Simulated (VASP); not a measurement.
# Ni (Fm-3m) in VASP: single point with PBEsol

Aim: the single point of Ni with PBEsol.

Everything below comes from runs of VASP 6.6.1. Logs are shortened: lines on timing, memory, paths and dates and some standing lists are left out, and cuts for length are marked.

## (1) The cell of the first run

Symmetry: Fm-3m, No. 225, cubic system. Conventional cell: a = 3.462 Å, b = 3.462 Å, c = 3.462 Å, α = 90.00°, β = 90.00°, γ = 90.00°. Within 3.2 Å of Ni (site symmetry m-3m) lie 12 Ni at 2.45 Å.

## (2) Single point, PBEsol, collinear spin, ferromagnetic start

The input, INCAR:

```
PREC = Accurate
ENCUT = 520
EDIFF = 1E-6
ISMEAR = 0
SIGMA = 0.1
LREAL = F
LASPH = T
NELM = 150
ALGO = Normal
ISIF = 2
LWAVE = F
LCHARG = F
ISPIN = 2
MAGMOM = 0.73 0.73 0.73 0.73 0.73 0.73 0.73 0.73
LORBIT = 11
LMAXMIX = 4
GGA = PS
NBANDS = 54
```

The input, KPOINTS:

```
Automatic mesh
0
Gamma
  8 8 8
```

The input, POSCAR:

```
Ni
1.0
   -3.4616670203      3.4616670203      0.0000000000
   -3.4616670203      0.0000000000      3.4616670203
    0.0000000000      3.4616670203      3.4616670203
Ni
8
Direct
    0.0000000000      0.0000000000      0.0000000000
    0.5000000000      0.0000000000      0.0000000000
    0.0000000000      0.5000000000      0.0000000000
    0.0000000000      0.0000000000      0.5000000000
    0.5000000000      0.5000000000      0.0000000000
    0.5000000000      0.0000000000      0.5000000000
    0.0000000000      0.5000000000      0.5000000000
    0.5000000000      0.5000000000      0.5000000000
```

Potentials or basis: VASP PAW PBE potentials, release 64 (Ni).

Command:

```console
> cat potpaw_PBE.64/Ni/POTCAR > POTCAR
> mpirun -np 1 vasp_std > vasp.out
```

OUTCAR:

```text
PREC = Accurate
   ENCUT = 520
   EDIFF = 1E-6
   ISMEAR = 0
   LREAL = F
   LASPH = T
   NELM = 150
   ISIF = 2
   ISPIN = 2
   LORBIT = 11
   GGA = PS

 ion  position               nearest neighbor table
   1  0.000  0.000  0.000-   2 2.45   3 2.45   4 2.45   4 2.45   6 2.45   7 2.45   3 2.45   5 2.45
                             7 2.45   2 2.45   5 2.45   6 2.45
   2  0.500  0.000  0.000-   1 2.45   5 2.45   6 2.45   4 2.45   6 2.45   8 2.45   3 2.45   5 2.45
                             8 2.45   1 2.45   3 2.45   4 2.45
   3  0.000  0.500  0.000-   1 2.45   5 2.45   7 2.45   4 2.45   7 2.45   8 2.45   1 2.45   2 2.45
                             4 2.45   2 2.45   5 2.45   8 2.45
   4  0.000  0.000  0.500-   1 2.45   6 2.45   7 2.45   1 2.45   2 2.45   3 2.45   3 2.45   7 2.45
                             8 2.45   2 2.45   6 2.45   8 2.45
   5  0.500  0.500  0.000-   2 2.45   3 2.45   8 2.45   6 2.45   7 2.45   8 2.45   1 2.45   2 2.45
                             6 2.45   1 2.45   3 2.45   7 2.45
   6  0.500  0.000  0.500-   2 2.45   4 2.45   8 2.45   1 2.45   2 2.45   5 2.45   5 2.45   7 2.45
                             8 2.45   1 2.45   4 2.45   7 2.45
   7  0.000  0.500  0.500-   3 2.45   4 2.45   8 2.45   1 2.45   3 2.45   5 2.45   1 2.45   4 2.45
                             6 2.45   5 2.45   6 2.45   8 2.45
   8  0.500  0.500  0.500-   5 2.45   6 2.45   7 2.45   2 2.45   3 2.45   5 2.45   2 2.45   4 2.45
                             6 2.45   3 2.45   4 2.45   7 2.45

  LATTYP: Found a face centered cubic cell.
 ALAT       =     6.9233340406

  Lattice vectors:

 A1 = (  -3.4616670203,   3.4616670203,   0.0000000000)
 A2 = (  -3.4616670203,   0.0000000000,   3.4616670203)
 A3 = (   0.0000000000,   3.4616670203,   3.4616670203)

Analysis of symmetry for initial positions (statically):
=====================================================================
 Subroutine PRICEL returns following result:

  LATTYP: Found a face centered cubic cell.
 ALAT       =     3.4616670203

  Lattice vectors:

 A1 = (  -1.7308335102,   1.7308335102,   0.0000000000)
 A2 = (  -1.7308335102,   0.0000000000,   1.7308335102)
 A3 = (   0.0000000000,   1.7308335102,   1.7308335102)

   8 primitive cells build up your supercell.

 Routine SETGRP: Setting up the symmetry group for a
 face centered cubic supercell.

 Subroutine GETGRP returns: Found 48 space group operations
 (whereof 48 operations were pure point group operations)
 out of a pool of 48 trial point group operations.

The static configuration has the point symmetry O_h .

Analysis of symmetry for dynamics (positions and initial velocities):
=====================================================================
 Subroutine PRICEL returns following result:

  LATTYP: Found a face centered cubic cell.
 ALAT       =     3.4616670203

  Lattice vectors:

 A1 = (  -1.7308335102,   1.7308335102,   0.0000000000)
 A2 = (  -1.7308335102,   0.0000000000,   1.7308335102)
 A3 = (   0.0000000000,   1.7308335102,   1.7308335102)

   8 primitive cells build up your supercell.

 Routine SETGRP: Setting up the symmetry group for a
 face centered cubic supercell.

 Subroutine GETGRP returns: Found 48 space group operations
 (whereof 48 operations were pure point group operations)
 out of a pool of 48 trial point group operations.

The dynamic configuration has the point symmetry O_h .

Analysis of structural, dynamic, and magnetic symmetry:
=====================================================================
 Subroutine PRICEL returns following result:

  LATTYP: Found a face centered cubic cell.
 ALAT       =     3.4616670203

  Lattice vectors:

 A1 = (  -1.7308335102,   1.7308335102,   0.0000000000)
 A2 = (  -1.7308335102,   0.0000000000,   1.7308335102)
 A3 = (   0.0000000000,   1.7308335102,   1.7308335102)

   8 primitive cells build up your supercell.

 Routine SETGRP: Setting up the symmetry group for a
 face centered cubic supercell.

 Subroutine GETGRP returns: Found 48 space group operations
 (whereof 48 operations were pure point group operations)
 out of a pool of 48 trial point group operations.

The overall configuration has the point symmetry O_h .

 Subroutine INISYM returns: Found 48 space group operations
 (whereof 48 operations are pure point group operations),
 and found     8 'primitive' translations

----------------------------------------------------------------------------------------

                                     Primitive cell

  volume of cell :      10.3704

  direct lattice vectors                    reciprocal lattice vectors
    -1.730833510  1.730833510  0.000000000    -0.288878160  0.288878160 -0.288878160
    -1.730833510  0.000000000  1.730833510    -0.288878160 -0.288878160  0.288878160
     0.000000000  1.730833510  1.730833510     0.288878160  0.288878160  0.288878160

  length of vectors
     2.447768224  2.447768224  2.447768224     0.500351651  0.500351651  0.500351651

  position of ions in fractional coordinates (direct lattice)
     0.000000000  0.000000000  0.000000000

  ion indices of the primitive-cell ions
   primitive index   ion index
                 1           1

----------------------------------------------------------------------------------------

 KPOINTS: Automatic mesh

Automatic generation of k-mesh.
 Grid dimensions read from file:
 generate k-points for:    8    8    8

 Generating k-lattice:

  Cartesian coordinates                     Fractional coordinates (reciprocal lattice)
    -0.018054885  0.018054885 -0.018054885     0.125000000  0.000000000  0.000000000
    -0.018054885 -0.018054885  0.018054885     0.000000000  0.125000000  0.000000000
     0.018054885  0.018054885  0.018054885     0.000000000  0.000000000  0.125000000

  Length of vectors
     0.031271978  0.031271978  0.031271978

  Shift w.r.t. Gamma in fractional coordinates (k-lattice)
     0.000000000  0.000000000  0.000000000

 Subroutine IBZKPT returns following result:
 ===========================================

 Found     29 irreducible k-points:

 Following reciprocal coordinates:
            Coordinates               Weight
  0.000000  0.000000  0.000000      1.000000
  0.125000  0.000000  0.000000      8.000000
  0.250000  0.000000  0.000000      8.000000
  0.375000  0.000000  0.000000      8.000000
  0.500000  0.000000  0.000000      4.000000
  0.125000  0.125000  0.000000      6.000000
[... 16 lines left out ...]
  0.500000  0.250000  0.125000     48.000000
 -0.375000  0.250000  0.125000     24.000000
 [... further k-points ...]
   k-points           NKPTS =     29   k-points in BZ     NKDIM =     29   number of bands    NBANDS=     54
   number of dos      NEDOS =    301   number of ions     NIONS =      8
   total plane-waves  NPLWV =  46656
   dimension x,y,z NGX =    36 NGY =   36 NGZ =   36
   dimension x,y,z NGXF=    72 NGYF=   72 NGZF=   72
   ions per type =               8
   NGX,Y,Z   is equivalent  to a cutoff of  12.23, 12.23, 12.23 a.u.
   NGXF,Y,Z  is equivalent  to a cutoff of  24.45, 24.45, 24.45 a.u.
 SYSTEM =  unknown system
   PREC   = accura    normal or accurate (medium, high low for compatibility)
   ISTART =      0    job   : 0-new  1-cont  2-samecut
   ICHARG =      2    charge: 1-file 2-atom 10-const
   ISPIN  =      2    spin polarized calculation?
   LNONCOLLINEAR =      F non collinear calculations
   LSORBIT =      F    spin-orbit coupling
   LASPH  =      T    aspherical Exc in radial PAW
   ENCUT  =  520.0 eV  38.22 Ry    6.18 a.u.   9.10  9.10  9.10*2*pi/ulx,y,z
   NELM   =    150;   NELMIN=  2; NELMDL= -5     # of ELM steps
   EDIFF  = 0.1E-05   stopping-criterion for ELM
   LREAL  =      F    real-space projection
   EDIFFG = 0.1E-04   stopping-criterion for IOM
   NSW    =      0    number of steps for IOM
   IBRION =     -1    ionic relax: 0-MD 1-quasi-New 2-CG
   NFREE  =      0    steps in history (QN), initial steepest desc. (CG)
   ISIF   =      2    stress and relaxation
   ISYM   =      2    0-nonsym 1-usesym 2-fastsym
   POTIM  = 0.5000    time-step for ionic-motion
   TEBEG  =    0.0;   TEEND  =   0.0 temperature during run
   PSTRESS=    0.0 pullay stress
   NELECT =      80.0000    total number of electrons
   NUPDOWN=      -1.0000    fix difference up-down
   EMIN   =  10.00;   EMAX   =-10.00  energy-range for DOS
   EFERMI =   0.00;   METHOD = LEGACY
   ISMEAR =     0;   SIGMA  =   0.10  broadening in eV -4-tet -1-fermi 0-gaus
   EFERMI_NEDOS =   21; number of points for ismear=-14 and -15
   IALGO  =     38    algorithm
   IMIX   =      4    mixing-type and parameters
     AMIX     =   0.40;   BMIX     =  1.00
     AMIX_MAG =   1.60;   BMIX_MAG =  1.00
  volume/ion in A,a.u.               =      10.37        69.98
  Fermi-wavevector in a.u.,A,eV,Ry     =   1.617371  3.056387 35.591311  2.615888
  Thomas-Fermi vector in A             =   2.711806
   LORBIT       =     11    0 simple, 1 ext, 2 COOP (PROOUT), +10 PAW based schemes
   GGA     = PS    functional components
   LHFCALC =     F    Hartree Fock is set to
   AEXX    =    0.0000 exact exchange contribution
   IVDW    =     0    specifies the selected vdW correction
   LEPSILON=     F    determine dielectric tensor
   LRPA    =     F    only Hartree local field effects (RPA)
 spin polarized calculation
 Gauss-broadening in eV      SIGMA  =   0.10
  energy-cutoff  :      520.00
  volume of cell :       82.96
 maximum number of plane-waves:      2252
   NGX = 19   NGY = 19   NGZ = 19

 number of electron      79.9999946 magnetization       4.6824312

 Free energy of the ion-electron system (eV)
  ---------------------------------------------------
  ext. energy  EPLUGINS =         0.00000000
  ---------------------------------------------------
  free energy    TOTEN  =       -49.12469214 eV

  energy without entropy =      -49.06084288  energy(sigma->0) =      -49.09276751

 E-fermi :   9.8845     XC(G=0): -13.7219

 val. band max:        9.8762947772   @ k =  -0.2500   0.3750   0.1250
 cond. band min:       9.8874349320   @ k =   0.5000   0.2500   0.1250
 fundamental gap:      0.0111401549
 Fermi energy:         9.8844832386

 spin component 1

 k-point     1 :       0.0000    0.0000    0.0000
  band No.  band energies     occupation
      1       0.4838      1.00000
      2       4.7742      1.00000
      3       4.7742      1.00000
      4       4.7742      1.00000
      5       4.7742      1.00000
      6       4.9357      1.00000
[... 44 lines left out ...]
     51      15.8885      0.00000
     52      15.8885      0.00000
[... 1263 lines left out ...]
     51      18.9699      0.00000
     52      18.9699      0.00000

 [... further k-points ...]

 spin component 2

 k-point     1 :       0.0000    0.0000    0.0000
  band No.  band energies     occupation
      1       0.4725      1.00000
      2       5.1691      1.00000
      3       5.1691      1.00000
      4       5.1691      1.00000
      5       5.1691      1.00000
      6       5.2706      1.00000
[... 44 lines left out ...]
     51      16.2866      0.00000
     52      16.2866      0.00000
[... 1263 lines left out ...]
     51      19.1734      0.00000
     52      19.1734      0.00000

 [... further k-points ...]

 [bands above 52 left out]

------------------------ aborting loop because EDIFF is reached ----------------------------------------

  FORCE on cell =-STRESS in cart. coord.  units (eV):
  Direction    XX          YY          ZZ          XY          YZ          ZX
  --------------------------------------------------------------------------------------
  -------------------------------------------------------------------------------------
  Total       -0.0427907     -0.0427907     -0.0427907      0.0000000     -0.0000000     -0.0000000
  in kB       -0.8263683     -0.8263683     -0.8263683      0.0000000     -0.0000000     -0.0000000
  external PRESSURE =      -0.8263683 kB  Pullay stress =       0.0000000 kB

 VOLUME and BASIS-vectors are now :
 -----------------------------------------------------------------------------
  energy-cutoff  :      520.00
  volume of cell :       82.96
      direct lattice vectors                 reciprocal lattice vectors
    -3.461667020  3.461667020  0.000000000    -0.144439080  0.144439080 -0.144439080
    -3.461667020  0.000000000  3.461667020    -0.144439080 -0.144439080  0.144439080
     0.000000000  3.461667020  3.461667020     0.144439080  0.144439080  0.144439080

 POSITION                                       TOTAL-FORCE (eV/Angst)
 -----------------------------------------------------------------------------------
      0.00000      0.00000      0.00000         0.000000     -0.000000     -0.000000
     -1.73083      1.73083      0.00000        -0.000000     -0.000000      0.000000
     -1.73083      0.00000      1.73083         0.000000      0.000000      0.000000
      0.00000      1.73083      1.73083        -0.000000      0.000000      0.000000
     -3.46167      1.73083      1.73083         0.000000     -0.000000     -0.000000
     -1.73083      3.46167      1.73083        -0.000000      0.000000      0.000000
     -1.73083      1.73083      3.46167         0.000000      0.000000     -0.000000
     -3.46167      3.46167      3.46167        -0.000000     -0.000000      0.000000
 -----------------------------------------------------------------------------------
    total drift:                               -0.000000      0.000000      0.000000

  FREE ENERGIE OF THE ION-ELECTRON SYSTEM (eV)
  ---------------------------------------------------
  free  energy   TOTEN  =       -49.1246921360 eV

  energy  without entropy=      -49.0608428791  energy(sigma->0) =      -49.09276751

 total charge

# of ion       s       p       d       tot
------------------------------------------
    1        0.520   0.547   8.337   9.404
    2        0.520   0.547   8.337   9.404
    3        0.520   0.547   8.337   9.404
    4        0.520   0.547   8.337   9.404
    5        0.520   0.547   8.337   9.404
    6        0.520   0.547   8.337   9.404
    7        0.520   0.547   8.337   9.404
    8        0.520   0.547   8.337   9.404
--------------------------------------------------
tot          4.164   4.373  66.692  75.229

 magnetization (x)

# of ion       s       p       d       tot
------------------------------------------
    1       -0.007  -0.024   0.621   0.591
    2       -0.007  -0.024   0.621   0.591
    3       -0.007  -0.024   0.621   0.591
    4       -0.007  -0.024   0.621   0.591
    5       -0.007  -0.024   0.621   0.591
    6       -0.007  -0.024   0.621   0.591
    7       -0.007  -0.024   0.621   0.591
    8       -0.007  -0.024   0.621   0.591
--------------------------------------------------
tot         -0.054  -0.189   4.969   4.727
```

Wall time 7.5 min (1 thread of Intel Xeon 8259CL, shared host); peak memory 0.33 GiB.

Results:

```yaml
Free_energy: -49.1247 eV
Pressure: -0.1 GPa
Net_moment: 4.68 μB per cell
Site_moments: Ni +0.59 μB
Valence_electrons_inside_the_program's_atomic_spheres: Ni 9.40
```

Levels at points of the mesh, in eV from the Fermi level:
Spin up:
| k point | band 38 | band 39 | band 40 | band 41 | band 42 | band 43 | band 44 | band 45 | band 46 | band 47 |
| --- | --- | --- | --- | --- | --- | --- | --- | --- | --- | --- |
| (0.00, 0.00, 0.00) | -0.43 | -0.43 | -0.40 | -0.40 | -0.40 | -0.40 | -0.40 | -0.40 | 2.42 | 2.42 |
| (0.50, 0.00, 0.00) | -0.50 | -0.50 | -0.50 | -0.50 | -0.50 | 2.35 | 2.35 | 2.35 | 2.35 | 2.35 |
| (0.50, 0.50, 0.00) | -1.35 | -0.90 | -0.90 | -0.40 | -0.40 | 1.07 | 1.07 | 1.07 | 1.07 | 7.97 |
Spin down:
```
           k point  band 36  band 37  band 38  band 39  band 40  band 41
(0.00, 0.00, 0.00)     0.15     0.15     0.15     0.15     0.38     0.38
(0.50, 0.00, 0.00)    -0.58     0.21     0.21     0.21     0.21     0.21
(0.50, 0.50, 0.00)    -0.67    -0.67    -0.67    -0.32    -0.32     0.38
```

Caveat: the PAW data sets were made with another functional, which shifts forces and pressure a little.
